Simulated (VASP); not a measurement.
# AlAs (F-43m) in VASP: a series of runs, part 2 of 2

VASP 6.6.1.

## Step 4: Relaxation of cell and atoms, PBEsol, target pressure 5 GPa, at which the enthalpy is minimised

This run uses another cell than the first one, of 22.67 Å³/atom.

Contents of INCAR:

```
SYSTEM = AlAs
PREC     = Accurate       ! precision mode
ENCUT    = 500            ! plane-wave cutoff, eV
EDIFF    = 1E-7           ! SCF threshold, eV
ISMEAR   = -1             ! smearing method
SIGMA    = 0.05           ! smearing width, eV
LREAL    = .FALSE.        ! projectors in reciprocal space
LASPH    = .TRUE.         ! aspherical terms in the spheres
NELM     = 120            ! most SCF steps
ALGO     = Normal         ! electronic algorithm
ISIF     = 3              ! what is computed and relaxed
LWAVE    = .FALSE.        ! write WAVECAR
LCHARG   = .FALSE.        ! write CHGCAR
GGA      = PS             ! functional
IBRION   = 2              ! ionic algorithm
NSW      = 80             ! ionic steps
EDIFFG   = -0.01          ! ionic threshold
PSTRESS  = 50.0         
GGA_COMPAT= .FALSE.      
NELMIN   = 4
```

Contents of KPOINTS:

```
Automatic mesh
0
G
  8 8 8
  0 0 0
```

Contents of POSCAR:

```
AlAs
1.0
    0.0000000000      2.8304000000      2.8304000000
    2.8304000000      0.0000000000      2.8304000000
    2.8304000000      2.8304000000      0.0000000000
As Al
1 1
Direct
    0.7500000000      0.7500000000      0.7500000000
    0.0000000000      0.0000000000      0.0000000000
```

Potentials or basis: VASP PAW PBE potentials, release 64 (As, Al).

The run is started by

```bash
> cat potpaw_PBE.64/As/POTCAR potpaw_PBE.64/Al/POTCAR > POTCAR
> mpirun -np 1 vasp_std > vasp.out
```

OUTCAR:

```text
SYSTEM = AlAs
   PREC = Accurate
   ENCUT = 500
   EDIFF = 1E-7
   ISMEAR = -1
   LREAL = .FALSE.
   LASPH = .TRUE.
   NELM = 120
   ISIF = 3
   GGA = PS
   IBRION = 2
   NSW = 80
   EDIFFG = -0.01
   PSTRESS = 50.0
   NELMIN = 4

 ion  position               nearest neighbor table
   1  0.750  0.750  0.750-   2 2.45   2 2.45   2 2.45   2 2.45
   2  0.000  0.000  0.000-   1 2.45   1 2.45   1 2.45   1 2.45

  LATTYP: Found a face centered cubic cell.
 ALAT       =     5.6608000000

  Lattice vectors:

 A1 = (   0.0000000000,   2.8304000000,   2.8304000000)
 A2 = (   2.8304000000,   0.0000000000,   2.8304000000)
 A3 = (   2.8304000000,   2.8304000000,   0.0000000000)

Analysis of symmetry for initial positions (statically):
=====================================================================
 Subroutine PRICEL returns:
 Original cell was already a primitive cell.

 Routine SETGRP: Setting up the symmetry group for a
 face centered cubic supercell.

 Subroutine GETGRP returns: Found 24 space group operations
 (whereof 24 operations were pure point group operations)
 out of a pool of 48 trial point group operations.

The static configuration has the point symmetry T_d .

Analysis of symmetry for dynamics (positions and initial velocities):
=====================================================================
 Subroutine PRICEL returns:
 Original cell was already a primitive cell.

 Routine SETGRP: Setting up the symmetry group for a
 face centered cubic supercell.

 Subroutine GETGRP returns: Found 24 space group operations
 (whereof 24 operations were pure point group operations)
 out of a pool of 48 trial point group operations.

The dynamic configuration has the point symmetry T_d .

 Subroutine INISYM returns: Found 24 space group operations
 (whereof 24 operations are pure point group operations),
 and found     1 'primitive' translations

----------------------------------------------------------------------------------------

                                     Primitive cell

  volume of cell :      45.3496

  direct lattice vectors                    reciprocal lattice vectors
     0.000000000  2.830400000  2.830400000    -0.176653477  0.176653477  0.176653477
     2.830400000  0.000000000  2.830400000     0.176653477 -0.176653477  0.176653477
     2.830400000  2.830400000  0.000000000     0.176653477  0.176653477 -0.176653477

  length of vectors
     4.002790067  4.002790067  4.002790067     0.305972797  0.305972797  0.305972797

  position of ions in fractional coordinates (direct lattice)
     0.750000000  0.750000000  0.750000000
     0.000000000  0.000000000  0.000000000

  ion indices of the primitive-cell ions
   primitive index   ion index
                 1           1
                 2           2

----------------------------------------------------------------------------------------

 KPOINTS: Automatic mesh

Automatic generation of k-mesh.
 Grid dimensions read from file:
 generate k-points for:    8    8    8

 Generating k-lattice:
[... 21 lines left out ...]
  0.250000  0.000000  0.000000      8.000000
  0.375000  0.000000  0.000000      8.000000
  0.500000  0.000000  0.000000      4.000000
  0.125000  0.125000  0.000000      6.000000
[... 16 lines left out ...]
  0.500000  0.250000  0.125000     48.000000
 -0.375000  0.250000  0.125000     24.000000
 [... further k-points ...]
   k-points           NKPTS =     29   k-points in BZ     NKDIM =     29   number of bands    NBANDS=      8
   number of dos      NEDOS =    301   number of ions     NIONS =      2
   total plane-waves  NPLWV =  27000
   dimension x,y,z NGX =    30 NGY =   30 NGZ =   30
   dimension x,y,z NGXF=    60 NGYF=   60 NGZF=   60
   ions per type =               1   1
   NGX,Y,Z   is equivalent  to a cutoff of  12.46, 12.46, 12.46 a.u.
   NGXF,Y,Z  is equivalent  to a cutoff of  24.92, 24.92, 24.92 a.u.
 SYSTEM =  AlAs
   PREC   = accura    normal or accurate (medium, high low for compatibility)
   ISTART =      0    job   : 0-new  1-cont  2-samecut
   ICHARG =      2    charge: 1-file 2-atom 10-const
   ISPIN  =      1    spin polarized calculation?
   LNONCOLLINEAR =      F non collinear calculations
   LSORBIT =      F    spin-orbit coupling
   LASPH  =      T    aspherical Exc in radial PAW
   ENCUT  =  500.0 eV  36.75 Ry    6.06 a.u.   7.30  7.30  7.30*2*pi/ulx,y,z
   NELM   =    120;   NELMIN=  4; NELMDL= -5     # of ELM steps
   EDIFF  = 0.1E-06   stopping-criterion for ELM
   LREAL  =      F    real-space projection
   EDIFFG = -.1E-01   stopping-criterion for IOM
   NSW    =     80    number of steps for IOM
   IBRION =      2    ionic relax: 0-MD 1-quasi-New 2-CG
   NFREE  =      1    steps in history (QN), initial steepest desc. (CG)
   ISIF   =      3    stress and relaxation
   ISYM   =      2    0-nonsym 1-usesym 2-fastsym
   POTIM  = 0.5000    time-step for ionic-motion
   TEBEG  =    0.0;   TEEND  =   0.0 temperature during run
   PSTRESS=   50.0 pullay stress
   NELECT =       8.0000    total number of electrons
   NUPDOWN=      -1.0000    fix difference up-down
   EMIN   =  10.00;   EMAX   =-10.00  energy-range for DOS
   EFERMI =   0.00;   METHOD = LEGACY
   ISMEAR =    -1;   SIGMA  =   0.05  broadening in eV -4-tet -1-fermi 0-gaus
   EFERMI_NEDOS =   21; number of points for ismear=-14 and -15
   IALGO  =     38    algorithm
   IMIX   =      4    mixing-type and parameters
     AMIX     =   0.40;   BMIX     =  1.00
     AMIX_MAG =   1.60;   BMIX_MAG =  1.00
  volume/ion in A,a.u.               =      22.67       153.02
  Fermi-wavevector in a.u.,A,eV,Ry     =   0.918150  1.735052 11.469706  0.843000
  Thomas-Fermi vector in A             =   2.043199
   LORBIT       =      0    0 simple, 1 ext, 2 COOP (PROOUT), +10 PAW based schemes
   GGA     = PS    functional components
   LHFCALC =     F    Hartree Fock is set to
   AEXX    =    0.0000 exact exchange contribution
   IVDW    =     0    specifies the selected vdW correction
   LEPSILON=     F    determine dielectric tensor
   LRPA    =     F    only Hartree local field effects (RPA)
 conjugate gradient relaxation of ions
 non-spin polarized calculation
  energy-cutoff  :      500.00
  volume of cell :       45.35
 maximum number of plane-waves:      1174
 NGX is ok and might be reduce to    30
   NGX = 15   NGY = 15   NGZ = 15

--------------------------------------- Ionic step        1  -------------------------------------------

 number of electron       8.0000000 magnetization

 Free energy of the ion-electron system (eV)
  ---------------------------------------------------
  ext. energy  EPLUGINS =         0.00000000
  ---------------------------------------------------
  free energy    TOTEN  =       -10.06354136 eV

  energy without entropy =      -10.06354133  energy(sigma->0) =      -10.06354135

------------------------ aborting loop because EDIFF is reached ----------------------------------------

  FORCE on cell =-STRESS in cart. coord.  units (eV):
  Direction    XX          YY          ZZ          XY          YZ          ZX
  --------------------------------------------------------------------------------------
  -------------------------------------------------------------------------------------
  Total        0.2317981      0.2317981      0.2317981     -0.0000000      0.0000000      0.0000000
  in kB        8.1893052      8.1893052      8.1893052     -0.0000000      0.0000000      0.0000000
  external PRESSURE =     -41.8106948 kB  Pullay stress =      50.0000000 kB
[... 63 lines left out ...]
--------------------------------------- Ionic step        3  -------------------------------------------

 number of electron       8.0000001 magnetization

 Free energy of the ion-electron system (eV)
  ---------------------------------------------------
  ext. energy  EPLUGINS =         0.00000000
  ---------------------------------------------------
  free energy    TOTEN  =       -10.02506589 eV

  energy without entropy =      -10.02506581  energy(sigma->0) =      -10.02506585

 E-fermi :   4.8541     XC(G=0):  -9.3875

 val. band max:        4.2325654992   @ k =   0.0000   0.0000   0.0000
 cond. band min:       5.4615183113   @ k =   0.5000   0.5000   0.0000
 fundamental gap:      1.2289528121
 Fermi energy:         4.8540695221

 k-point     1 :       0.0000    0.0000    0.0000
  band No.  band energies     occupation
      1      -7.9414      2.00000
      2       4.2326      1.99999
      3       4.2326      1.99999
      4       4.2326      1.99999
      5       6.6058      0.00000
      6       8.5803      0.00000
      7       8.5803      0.00000
      8       8.5803      0.00000
[... 243 lines left out ...]
 k-point    24 :      -0.3750    0.2500    0.1250
  band No.  band energies     occupation
      1      -6.1098      2.00000
      2      -1.2424      2.00000
      3       1.3901      2.00000
      4       2.5911      2.00000
      5       7.9411      0.00000
      6       8.4642      0.00000
      7      11.0732      0.00000
      8      12.0072      0.00000

 [... further k-points ...]
[... 5 lines left out ...]
  --------------------------------------------------------------------------------------
  -------------------------------------------------------------------------------------
  Total        1.3431665      1.3431665      1.3431665     -0.0000000     -0.0000000     -0.0000000
  in kB       49.8625603     49.8625603     49.8625603     -0.0000000     -0.0000000     -0.0000000
  external PRESSURE =      -0.1374397 kB  Pullay stress =      50.0000000 kB
[... 21 lines left out ...]
  energy  without entropy=      -10.0250658062  energy(sigma->0) =      -10.02506585

  enthalpy is  TOTEN    =        -8.6781971712 eV   P V=        1.3468687202

 reached required accuracy - stopping structural energy minimisation
```

Wall time 27 s (1 thread of Intel Xeon Platinum 8488C (Sapphire Rapids), shared host); peak memory 0.17 GiB.

What came out:

```yaml
Free_energy: -10.0251 eV
Relaxed_volume: 21.58 Å³/atom
Relaxed_cell: a = 3.937 Å, b = 3.937 Å, c = 3.937 Å, α = 60.00°, β = 60.00°, γ = 60.00°
Space_group_after_relaxing_to_0.1_Å: F-43m (No. 216)
Energy_change_on_relaxing_the_run_minimises_the_enthalpy: +19.2 meV/atom
Ionic_steps: 3
Pressure_after_relaxing: 5.0 GPa
Band_gap_on_the_k_mesh: 1.23 eV (least direct gap 2.37 eV)
```

Step by step:
```csv
step,energy change (eV),largest force (eV/Å),pressure (GPa),volume (Å³)
1,0.0000,0.0000,0.82,45.35
2,0.1056,0.0000,8.72,41.58
3,0.0385,0.0000,4.99,43.16
```

Final structure:
```xyz
2
Lattice="0.0000 2.7841 2.7841 2.7841 0.0000 2.7841 2.7841 2.7841 0.0000" Properties=species:S:1:pos:R:3 pbc="T T T"
As    4.1761    4.1761    4.1761
Al    0.0000    0.0000    0.0000
```

Levels at points of the mesh, in eV from the valence-band top:
```tsv
k point	band 1	band 2	band 3	band 4	band 5	band 6	band 7	band 8
(0.00, 0.00, 0.00)	-12.17	0.00	0.00	0.00	2.37	4.35	4.35	4.35
(0.50, 0.00, 0.00)	-10.63	-5.83	-0.86	-0.86	2.27	4.66	4.66	7.67
(0.50, 0.50, 0.00)	-10.03	-5.62	-2.30	-2.30	1.23	2.22	10.66	10.66
```

Caveat: the cell is relaxed towards a set pressure, so the run minimises the enthalpy, not the energy; the PAW data sets were made with another functional, which shifts forces and pressure a little.

## Step 5: Relaxation of cell and atoms, PBEsol, target pressure 10 GPa, at which the enthalpy is minimised

This run uses another cell than the first one, of 22.67 Å³/atom.

Contents of INCAR:

```
SYSTEM = AlAs
PREC = Accurate
ENCUT = 500
EDIFF = 1E-7
ISMEAR = -1
SIGMA = 0.05
LREAL = .FALSE.
LASPH = .TRUE.
NELM = 120
ALGO = Normal
ISIF = 3
LWAVE = .FALSE.
LCHARG = .FALSE.
GGA = PS
IBRION = 2
NSW = 80
EDIFFG = -0.01
PSTRESS = 100.0
GGA_COMPAT = .FALSE.
NELMIN = 4
```

KPOINTS is that of step 4.

POSCAR is that of step 4.

Potentials or basis: VASP PAW PBE potentials, release 64 (As, Al).

The run is started by

```bash
> cat potpaw_PBE.64/As/POTCAR potpaw_PBE.64/Al/POTCAR > POTCAR
> mpirun -np 1 vasp_std > vasp.out
```

OUTCAR:

```text
SYSTEM = AlAs
   PREC = Accurate
   ENCUT = 500
   EDIFF = 1E-7
   ISMEAR = -1
   LREAL = .FALSE.
   LASPH = .TRUE.
   NELM = 120
   ISIF = 3
   GGA = PS
   IBRION = 2
   NSW = 80
   EDIFFG = -0.01
   PSTRESS = 100.0
   NELMIN = 4

 ion  position               nearest neighbor table
   1  0.750  0.750  0.750-   2 2.45   2 2.45   2 2.45   2 2.45
   2  0.000  0.000  0.000-   1 2.45   1 2.45   1 2.45   1 2.45

  LATTYP: Found a face centered cubic cell.
 ALAT       =     5.6608000000

  Lattice vectors:

 A1 = (   0.0000000000,   2.8304000000,   2.8304000000)
 A2 = (   2.8304000000,   0.0000000000,   2.8304000000)
 A3 = (   2.8304000000,   2.8304000000,   0.0000000000)

Analysis of symmetry for initial positions (statically):
=====================================================================
[... 293 lines left out ...]
  free energy    TOTEN  =        -9.92878330 eV

  energy without entropy =       -9.92878309  energy(sigma->0) =       -9.92878319

 E-fermi :   5.2552     XC(G=0):  -9.5818

 val. band max:        4.6833709573   @ k =   0.0000   0.0000   0.0000
 cond. band min:       5.8141095791   @ k =   0.5000   0.5000   0.0000
 fundamental gap:      1.1307386218
 Fermi energy:         5.2551707290

 k-point     1 :       0.0000    0.0000    0.0000
  band No.  band energies     occupation
      1      -7.7939      2.00000
      2       4.6834      1.99998
      3       4.6834      1.99998
      4       4.6834      1.99998
      5       7.4601      0.00000
      6       9.1167      0.00000
      7       9.1167      0.00000
      8       9.1167      0.00000
[... 243 lines left out ...]
 k-point    24 :      -0.3750    0.2500    0.1250
  band No.  band energies     occupation
      1      -5.8146      2.00000
      2      -0.9963      2.00000
      3       1.7127      2.00000
      4       2.9516      2.00000
      5       8.4587      0.00000
      6       9.0023      0.00000
      7      11.7182      0.00000
      8      12.6629      0.00000

 [... further k-points ...]
[... 5 lines left out ...]
  --------------------------------------------------------------------------------------
  -------------------------------------------------------------------------------------
  Total        2.5747811      2.5747811      2.5747811     -0.0000000     -0.0000000     -0.0000000
  in kB      100.4280401    100.4280401    100.4280401     -0.0000000     -0.0000000     -0.0000000
  external PRESSURE =       0.4280401 kB  Pullay stress =     100.0000000 kB
[... 21 lines left out ...]
  energy  without entropy=       -9.9287830892  energy(sigma->0) =       -9.92878319

  enthalpy is  TOTEN    =        -7.3649763546 eV   P V=        2.5638069427

 reached required accuracy - stopping structural energy minimisation
```

OSZICAR:

```text
N       E                     dE             d eps       ncg     rms          rms(c)
DAV:   1     0.131789333387E+02    0.13179E+02   -0.31168E+03   464   0.738E+02
DAV:   2    -0.979589464251E+01   -0.22975E+02   -0.22533E+02   656   0.888E+01
DAV:   3    -0.103293816899E+02   -0.53349E+00   -0.53349E+00   592   0.182E+01
[... 34 lines left out ...]
DAV:   1    -0.992882843515E+01    0.49800E-02   -0.11834E-03   520   0.199E-01    0.339E-02
DAV:   2    -0.992879212928E+01    0.36306E-04   -0.71193E-05   552   0.492E-02    0.160E-02
DAV:   3    -0.992878349500E+01    0.86343E-05   -0.35992E-05   528   0.301E-02    0.621E-03
DAV:   4    -0.992878325305E+01    0.24196E-06   -0.10248E-06   488   0.680E-03    0.355E-03
DAV:   5    -0.992878329733E+01   -0.44280E-07   -0.13279E-07   320   0.224E-03
   4 F= -.73649764E+01 E0= -.73649763E+01  d E =-.131933E+00
```

CONTCAR:

```text
AlAs
   1.00000000000000
     0.0000000000000000    2.7385581599438389    2.7385581599438389
     2.7385581599438389    0.0000000000000000    2.7385581599438389
     2.7385581599438389    2.7385581599438389    0.0000000000000000
  As              Al
     1     1
Direct
     0.7500000000000000    0.7500000000000000    0.7500000000000000
     1.0000000000000000    1.0000000000000000    0.0000000000000000

  0.00000000E+00  0.00000000E+00  0.00000000E+00
  0.00000000E+00  0.00000000E+00  0.00000000E+00
```

Run time: 28 s. Hardware: 1 thread of Intel Xeon Platinum 8488C (Sapphire Rapids), shared host; peak memory 0.17 GiB.

What came out:

```
Free energy                                                : -9.9288 eV
Relaxed volume                                             : 20.54 Å³/atom
Relaxed cell                                               : a = 3.873 Å, b = 3.873 Å, c = 3.873 Å, α = 60.00°, β = 60.00°, γ = 60.00°
Space group after relaxing (to 0.1 Å)                      : F-43m (No. 216)
Energy change on relaxing (the run minimises the enthalpy) : +67.4 meV/atom
Ionic steps                                                : 4
Pressure after relaxing                                    : 10.0 GPa
Band gap on the k mesh                                     : 1.13 eV (least direct gap 2.78 eV)
```

Step by step:
```csv
step,energy change (eV),largest force (eV/Å),pressure (GPa),volume (Å³)
1,0.0000,0.0000,0.82,45.35
2,0.5065,0.0000,22.80,37.34
3,0.1297,0.0000,9.82,41.16
4,0.1348,0.0000,10.04,41.08
```

Final structure:
```yaml
crystal:
  lattice:
    - [0.00000, 2.73856, 2.73856]
    - [2.73856, 0.00000, 2.73856]
    - [2.73856, 2.73856, 0.00000]
  atoms:
    - { symbol: As, position: [0.75000, 0.75000, 0.75000] }
    - { symbol: Al, position: [0.00000, 0.00000, 0.00000] }
```

Caveat: the cell is relaxed towards a set pressure, so the run minimises the enthalpy, not the energy; the PAW data sets were made with another functional, which shifts forces and pressure a little. A k mesh can miss the band edges.

## Step 6: The runs side by side

```csv
task,cell,gap on the mesh (eV),pressure (GPa)
single point,"a = 3.932 Å, angles 60.0°, 2 atoms",1.22,5.4
single point,"a = 4.012 Å, angles 60.0°, 2 atoms",1.33,0.3
relaxation of cell and atoms,"relaxed to 5 GPa from a = 4.003 Å, angles 60.0°, 2 atoms",1.23,5.0
relaxation of cell and atoms,"relaxed to 10 GPa from a = 4.003 Å, angles 60.0°, 2 atoms",1.13,10.0
```

Alike in all rows: level PBEsol; potentials or basis VASP PAW PBE potentials, release 64 (As, Al); no spin polarisation; k mesh 8 × 8 × 8; cutoff (eV) 500; smearing fermi-dirac 0.05 eV.

Caveats: the PAW data sets were made with another functional, which shifts forces and pressure a little; the cell is relaxed towards a set pressure, so the run minimises the enthalpy, not the energy (at least some runs); the cell stands under pressure (at least some runs).

Absolute energies hang on the potentials; compare differences alone.
